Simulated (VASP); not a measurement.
# Fe (Fm-3m) in VASP: a series of runs

Runs on Fe. Level: RPBE. Tasks: single point.

Program: VASP 6.6.1. These are calculated values, not measurements. Logs are shortened: lines on timing, memory, paths and dates and some standing lists are left out, and cuts for length are marked.

**1. The cell of the first run**

It takes space group Fm-3m (No. 225, cubic). Conventional cell: a = 3.476 Å, b = 3.476 Å, c = 3.476 Å, α = 90.00°, β = 90.00°, γ = 90.00°. Fe (site symmetry m-3m) has 12 Fe at 2.46 Å within 3.2 Å.

**2. Single point, RPBE**

File INCAR:

```
SYSTEM = Fe
ALGO = Normal
EDIFF = 1E-6
ENCUT = 520
GGA = RP
ISIF = 2
ISMEAR = -1
LASPH = .True.
LCHARG = .False.
LREAL = .False.
LWAVE = .False.
NBANDS = 10
NELM = 100
PREC = Accurate
SIGMA = 0.1
```

File KPOINTS:

```
k-points
0
Gamma
  15 15 15
  0 0 0
```

File POSCAR:

```
Fe
1.0
    0.0000000000      1.7378793490      1.7378793490
    1.7378793490      0.0000000000      1.7378793490
    1.7378793490      1.7378793490      0.0000000000
Fe
1
Direct
    0.0000000000      0.0000000000      0.0000000000
```

Potentials or basis: VASP PAW PBE potentials, release 64 (Fe).

The run is started by

```sh
cat potpaw_PBE.64/Fe/POTCAR > POTCAR
mpirun -np 1 vasp_std > vasp.out
```

OUTCAR:

```text
SYSTEM = Fe
   EDIFF = 1E-6
   ENCUT = 520
   GGA = RP
   ISIF = 2
   ISMEAR = -1
   LASPH = .True.
   LREAL = .False.
   NELM = 100
   PREC = Accurate

 ion  position               nearest neighbor table
   1  0.000  0.000  0.000-

  LATTYP: Found a face centered cubic cell.
 ALAT       =     3.4757586980

  Lattice vectors:

 A1 = (   0.0000000000,   1.7378793490,   1.7378793490)
 A2 = (   1.7378793490,   0.0000000000,   1.7378793490)
 A3 = (   1.7378793490,   1.7378793490,   0.0000000000)

Analysis of symmetry for initial positions (statically):
=====================================================================
 Subroutine PRICEL returns:
 Original cell was already a primitive cell.

 Routine SETGRP: Setting up the symmetry group for a
 face centered cubic supercell.

 Subroutine GETGRP returns: Found 48 space group operations
 (whereof 48 operations were pure point group operations)
 out of a pool of 48 trial point group operations.

The static configuration has the point symmetry O_h .

Analysis of symmetry for dynamics (positions and initial velocities):
=====================================================================
 Subroutine PRICEL returns:
 Original cell was already a primitive cell.

 Routine SETGRP: Setting up the symmetry group for a
 face centered cubic supercell.

 Subroutine GETGRP returns: Found 48 space group operations
 (whereof 48 operations were pure point group operations)
 out of a pool of 48 trial point group operations.

The dynamic configuration has the point symmetry O_h .

 Subroutine INISYM returns: Found 48 space group operations
 (whereof 48 operations are pure point group operations),
 and found     1 'primitive' translations

----------------------------------------------------------------------------------------

                                     Primitive cell

  volume of cell :      10.4976

  direct lattice vectors                    reciprocal lattice vectors
     0.000000000  1.737879349  1.737879349    -0.287706969  0.287706969  0.287706969
     1.737879349  0.000000000  1.737879349     0.287706969 -0.287706969  0.287706969
     1.737879349  1.737879349  0.000000000     0.287706969  0.287706969 -0.287706969

  length of vectors
     2.457732545  2.457732545  2.457732545     0.498323088  0.498323088  0.498323088

  position of ions in fractional coordinates (direct lattice)
     0.000000000  0.000000000  0.000000000

  ion indices of the primitive-cell ions
   primitive index   ion index
                 1           1

----------------------------------------------------------------------------------------

 KPOINTS: k-points

Automatic generation of k-mesh.
 Grid dimensions read from file:
 generate k-points for:   15   15   15

 Generating k-lattice:

  Cartesian coordinates                     Fractional coordinates (reciprocal lattice)
    -0.019180465  0.019180465  0.019180465     0.066666667  0.000000000  0.000000000
     0.019180465 -0.019180465  0.019180465     0.000000000  0.066666667  0.000000000
     0.019180465  0.019180465 -0.019180465     0.000000000  0.000000000  0.066666667

  Length of vectors
     0.033221539  0.033221539  0.033221539

  Shift w.r.t. Gamma in fractional coordinates (k-lattice)
     0.000000000  0.000000000  0.000000000

 Subroutine IBZKPT returns following result:
 ===========================================

 Found    120 irreducible k-points:

 Following reciprocal coordinates:
            Coordinates               Weight
  0.000000  0.000000  0.000000      1.000000
  0.066667  0.000000  0.000000      8.000000
  0.133333  0.000000  0.000000      8.000000
  0.200000  0.000000  0.000000      8.000000
  0.266667  0.000000  0.000000      8.000000
  0.333333  0.000000  0.000000      8.000000
[... 16 lines left out ...]
  0.133333  0.133333  0.000000      6.000000
  0.200000  0.133333  0.000000     24.000000
 [... further k-points ...]
   k-points           NKPTS =    120   k-points in BZ     NKDIM =    120   number of bands    NBANDS=     10
   number of dos      NEDOS =    301   number of ions     NIONS =      1
   total plane-waves  NPLWV =   5832
   dimension x,y,z NGX =    18 NGY =   18 NGZ =   18
   dimension x,y,z NGXF=    36 NGYF=   36 NGZF=   36
   ions per type =               1
   NGX,Y,Z   is equivalent  to a cutoff of  12.18, 12.18, 12.18 a.u.
   NGXF,Y,Z  is equivalent  to a cutoff of  24.35, 24.35, 24.35 a.u.
 SYSTEM =  Fe
   PREC   = accura    normal or accurate (medium, high low for compatibility)
   ISTART =      0    job   : 0-new  1-cont  2-samecut
   ICHARG =      2    charge: 1-file 2-atom 10-const
   ISPIN  =      1    spin polarized calculation?
   LNONCOLLINEAR =      F non collinear calculations
   LSORBIT =      F    spin-orbit coupling
   LASPH  =      T    aspherical Exc in radial PAW
   ENCUT  =  520.0 eV  38.22 Ry    6.18 a.u.   4.57  4.57  4.57*2*pi/ulx,y,z
   NELM   =    100;   NELMIN=  2; NELMDL= -5     # of ELM steps
   EDIFF  = 0.1E-05   stopping-criterion for ELM
   LREAL  =      F    real-space projection
   EDIFFG = 0.1E-04   stopping-criterion for IOM
   NSW    =      0    number of steps for IOM
   IBRION =     -1    ionic relax: 0-MD 1-quasi-New 2-CG
   NFREE  =      0    steps in history (QN), initial steepest desc. (CG)
   ISIF   =      2    stress and relaxation
   ISYM   =      2    0-nonsym 1-usesym 2-fastsym
   POTIM  = 0.5000    time-step for ionic-motion
   TEBEG  =    0.0;   TEEND  =   0.0 temperature during run
   PSTRESS=    0.0 pullay stress
   NELECT =       8.0000    total number of electrons
   NUPDOWN=      -1.0000    fix difference up-down
   EMIN   =  10.00;   EMAX   =-10.00  energy-range for DOS
   EFERMI =   0.00;   METHOD = LEGACY
   ISMEAR =    -1;   SIGMA  =   0.10  broadening in eV -4-tet -1-fermi 0-gaus
   EFERMI_NEDOS =   21; number of points for ismear=-14 and -15
   IALGO  =     38    algorithm
   IMIX   =      4    mixing-type and parameters
     AMIX     =   0.40;   BMIX     =  1.00
     AMIX_MAG =   1.60;   BMIX_MAG =  1.00
  volume/ion in A,a.u.               =      10.50        70.84
  Fermi-wavevector in a.u.,A,eV,Ry     =   1.495347  2.825795 30.423464  2.236062
  Thomas-Fermi vector in A             =   2.607503
   LORBIT       =      0    0 simple, 1 ext, 2 COOP (PROOUT), +10 PAW based schemes
   GGA     = RP    functional components
   LHFCALC =     F    Hartree Fock is set to
   AEXX    =    0.0000 exact exchange contribution
   IVDW    =     0    specifies the selected vdW correction
   LEPSILON=     F    determine dielectric tensor
   LRPA    =     F    only Hartree local field effects (RPA)
 non-spin polarized calculation
  energy-cutoff  :      520.00
  volume of cell :       10.50
 maximum number of plane-waves:       295
   NGX =  9   NGY =  9   NGZ =  9

 number of electron       8.0000002 magnetization

 Free energy of the ion-electron system (eV)
  ---------------------------------------------------
  ext. energy  EPLUGINS =         0.00000000
  ---------------------------------------------------
  free energy    TOTEN  =        -7.53991957 eV

  energy without entropy =       -7.48250041  energy(sigma->0) =       -7.51120999

 E-fermi :   6.6396     XC(G=0): -13.5358

 val. band max:        6.6388694879   @ k =   0.1333   0.0667   0.0000
 cond. band min:       6.6666993434   @ k =  -0.4667   0.3333   0.0667
 fundamental gap:      0.0278298554
 Fermi energy:         6.6396470437

 k-point     1 :       0.0000    0.0000    0.0000
  band No.  band energies     occupation
      1      -2.0446      2.00000
      2       5.0802      2.00000
      3       5.0802      2.00000
      4       5.0802      2.00000
      5       6.5687      1.34039
      6       6.5687      1.34039
      7      29.7026      0.00000
      8      35.0763      0.00000
      9      35.0763      0.00000
     10      35.0763      0.00000

 k-point     2 :       0.0667    0.0000    0.0000
  band No.  band energies     occupation
      1      -1.8591      2.00000
      2       5.0122      2.00000
      3       5.1330      2.00000
      4       5.1330      2.00000
      5       6.5436      1.44654
      6       6.5436      1.44654
      7      29.4750      0.00000
      8      33.0888      0.00000
      9      34.8558      0.00000
     10      34.8558      0.00000

 k-point     3 :       0.1333    0.0000    0.0000
  band No.  band energies     occupation
      1      -1.3194      2.00000
      2       4.8370      2.00000
      3       5.2591      2.00000
      4       5.2591      2.00000
      5       6.5013      1.59916
      6       6.5013      1.59916
      7      27.9464      0.00000
      8      31.2483      0.00000
      9      34.4137      0.00000
     10      34.4137      0.00000

 k-point     4 :       0.2000    0.0000    0.0000
  band No.  band energies     occupation
      1      -0.4849      2.00000
      2       4.6406      2.00000
      3       5.3551      1.99999
      4       5.3551      1.99999
      5       6.5445      1.44279
      6       6.5445      1.44279
      7      25.0418      0.00000
      8      30.5653      0.00000
      9      33.9907      0.00000
     10      33.9907      0.00000
[... 222 lines left out ...]
 k-point    22 :      -0.0667    0.0667    0.0000
  band No.  band energies     occupation
      1      -1.5555      2.00000
      2       4.8914      2.00000
      3       5.2099      2.00000
      4       5.2328      2.00000
      5       6.4274      1.78607
      6       6.5932      1.22822
      7      29.0179      0.00000
      8      31.3691      0.00000
      9      33.7471      0.00000
     10      35.6865      0.00000

 k-point    23 :       0.1333    0.1333    0.0000
  band No.  band energies     occupation
      1      -1.0842      2.00000
      2       4.6210      2.00000
      3       5.4306      1.99999
      4       5.4306      1.99999
      5       6.1540      1.98456
      6       6.7271      0.58864
      7      29.0907      0.00000
      8      31.4805      0.00000
      9      31.5785      0.00000
     10      31.5785      0.00000

 k-point    24 :       0.2000    0.1333    0.0000
  band No.  band energies     occupation
      1      -0.4715      2.00000
      2       4.3980      2.00000
      3       5.5420      1.99997
      4       5.5999      1.99994
      5       6.0766      1.99285
      6       6.8142      0.29719
      7      27.4985      0.00000
      8      29.6912      0.00000
      9      30.5311      0.00000
     10      32.3150      0.00000

 [... further k-points ...]
[... 5 lines left out ...]
  --------------------------------------------------------------------------------------
  -------------------------------------------------------------------------------------
  Total       -0.0335689     -0.0335689     -0.0335689      0.0000000      0.0000000     -0.0000000
  in kB       -5.1234119     -5.1234119     -5.1234119      0.0000000      0.0000000     -0.0000000
  external PRESSURE =      -5.1234119 kB  Pullay stress =       0.0000000 kB

 VOLUME and BASIS-vectors are now :
 -----------------------------------------------------------------------------
  energy-cutoff  :      520.00
  volume of cell :       10.50
      direct lattice vectors                 reciprocal lattice vectors
     0.000000000  1.737879349  1.737879349    -0.287706969  0.287706969  0.287706969
     1.737879349  0.000000000  1.737879349     0.287706969 -0.287706969  0.287706969
     1.737879349  1.737879349  0.000000000     0.287706969  0.287706969 -0.287706969

 POSITION                                       TOTAL-FORCE (eV/Angst)
 -----------------------------------------------------------------------------------
      0.00000      0.00000      0.00000         0.000000      0.000000      0.000000
 -----------------------------------------------------------------------------------
    total drift:                                0.000000     -0.000000      0.000000

  FREE ENERGIE OF THE ION-ELECTRON SYSTEM (eV)
  ---------------------------------------------------
  free  energy   TOTEN  =        -7.5399195732 eV

  energy  without entropy=       -7.4825004053  energy(sigma->0) =       -7.51120999
```

Wall time 19 s (1 thread of AMD EPYC 7R13, shared host); peak memory 0.1 GiB.

What came out:

| Quantity | Value |
| --- | --- |
| Free energy | -7.5399 eV |
| Pressure | -0.5 GPa |
| Band gap on the k mesh | zero (band 4 reaches 7.82 eV, above the bottom of band 5 at 5.85 eV) |

Caveat: the PAW data sets were made with another functional, which shifts forces and pressure a little; the run has no spin polarisation. Spin polarisation is off, so any magnetic state and its effect on volume and gap are missing.

**3. Single point, RPBE (volume scaled by 0.88)**

File INCAR:

```
PREC = Accurate
ENCUT = 520
EDIFF = 1E-6
ISMEAR = -1
SIGMA = 0.1
LREAL = False
LASPH = True
NELM = 100
ALGO = Normal
ISIF = 2
LWAVE = False
LCHARG = False
GGA = RP
NBANDS = 10
```

File KPOINTS:

```
regular mesh
0
Gamma
  17 17 17
```

File POSCAR:

```
Fe
1.0
    0.0000000000      1.6653819244      1.6653819244
    1.6653819244      0.0000000000      1.6653819244
    1.6653819244      1.6653819244      0.0000000000
Fe
1
Direct
    0.0000000000      0.0000000000      0.0000000000
```

Potentials or basis: VASP PAW PBE potentials, release 64 (Fe).

The run is started by

```sh
cat potpaw_PBE.64/Fe/POTCAR > POTCAR
mpirun -np 1 vasp_std > vasp.out
```

Wall time 29 s (1 thread of AMD EPYC 7R13, shared host); peak memory 0.1 GiB.

The run converged. Its results:

| Item | Value |
| --- | --- |
| Free energy | -7.3855 eV |
| Pressure | 44.3 GPa |
| Band gap on the k mesh | zero (band 4 reaches 9.58 eV, above the bottom of band 5 at 7.26 eV) |

Levels at points of the mesh, in eV from the Fermi level:
```tsv
k point	band 1	band 2	band 3	band 4	band 5	band 6	band 7	band 8
(0.00, 0.00, 0.00)	-9.43	-1.89	-1.89	-1.89	-0.08	-0.08	24.13	30.44
```

Caveat: the PAW data sets were made with another functional, which shifts forces and pressure a little; the run has no spin polarisation.

**4. Single point, RPBE (volume scaled by 0.92)**

File INCAR:

```
SYSTEM = Fe
  ALGO = Normal
  EDIFF = 1E-7
  ENCUT = 520
  GGA = RP
  ISIF = 2
  ISMEAR = -1
  LASPH = .TRUE.
  LCHARG = .FALSE.
  LREAL = .FALSE.
  LWAVE = .FALSE.
  NBANDS = 10
  NELM = 100
  PREC = Accurate
  SIGMA = 0.1
```

File KPOINTS:

```
k-points
0
G
  17 17 17
  0 0 0
```

File POSCAR:

```
Fe
1.0
    0.0000000000      1.6902420362      1.6902420362
    1.6902420362      0.0000000000      1.6902420362
    1.6902420362      1.6902420362      0.0000000000
Fe
1
Direct
    0.0000000000      0.0000000000      0.0000000000
```

The run is started by

```sh
cat potpaw_PBE.64/Fe/POTCAR > POTCAR
mpirun -np 1 vasp_std > vasp.out
```

Run time: 35 s. Hardware: 1 thread of AMD EPYC 7R13, shared host; peak memory 0.1 GiB.

The run converged. Its results:

```yaml
Free_energy: -7.4766 eV
Pressure: 25.9 GPa
Band_gap_on_the_k_mesh: zero (band 4 reaches 8.94 eV, above the bottom of band 5 at 6.77 eV)
```

Levels at points of the mesh, in eV from the Fermi level:
```tsv
k point	band 1	band 2	band 3	band 4	band 5	band 6	band 7	band 8	band 9
(0.00, 0.00, 0.00)	-9.17	-1.77	-1.77	-1.77	-0.08	-0.08	23.76	29.74	29.74
```

Caveat: the PAW data sets were made with another functional, which shifts forces and pressure a little; the run has no spin polarisation.

[end of part 1 of 2]
